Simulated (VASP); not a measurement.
A run of VASP 6.6.1 is set up as follows.

INCAR

```
SYSTEM = BP
  PREC = Accurate
  ENCUT = 500
  EDIFF = 1E-8
  ISMEAR = 0
  SIGMA = 0.01
  LREAL = .False.
  LASPH = .True.
  NELM = 120
  ALGO = Normal
  ISIF = 2
  LWAVE = .False.
  LCHARG = .True.
  GGA = PE
  NBANDS = 11
  IBRION = 8
  NSW = 1
  LEPSILON = .True.
  GGA_COMPAT = .False.
```

Contents of KPOINTS:

```
regular mesh
0
Gamma
  12 12 12
  0 0 0
```

POSCAR

```
BP
1.0
    0.0000000000      2.1049605360      2.1049605360
    2.1049605360      0.0000000000      2.1049605360
    2.1049605360      2.1049605360      0.0000000000
B P
1 1
Direct
    0.0000000000      0.0000000000      0.0000000000
    0.2500000000      0.2500000000      0.2500000000
```

Potentials or basis: VASP PAW PBE potentials, release 64 (B, P).

Launch:

```bash
$ cat potpaw_PBE.64/B/POTCAR potpaw_PBE.64/P/POTCAR > POTCAR
$ mpirun -np 1 vasp_std > vasp.out
```

**Question.** Predict the electronic dielectric tensor (diagonal).

**Answer.** 9.26.

**Question.** Estimate the Born charges (mean of the diagonal).

**Answer.** B -1.25; P +1.25 e.

**Question.** What does it give for the highest phonon frequency at Γ, LO-TO splitting left out?

**Answer.** 1002 cm⁻¹.

Phonon frequencies in cm⁻¹ (negative: imaginary):
```csv
q point,frequencies
"(0.000, 0.000, 0.000)",0 0 0 1002 1002 1002
```

Caveat: the cell stands under pressure or tension, which shifts response properties.

The PBE phonon run behind this took 4.9 min on one MPI rank of Intel Xeon 8481C. The host was shared with other jobs.
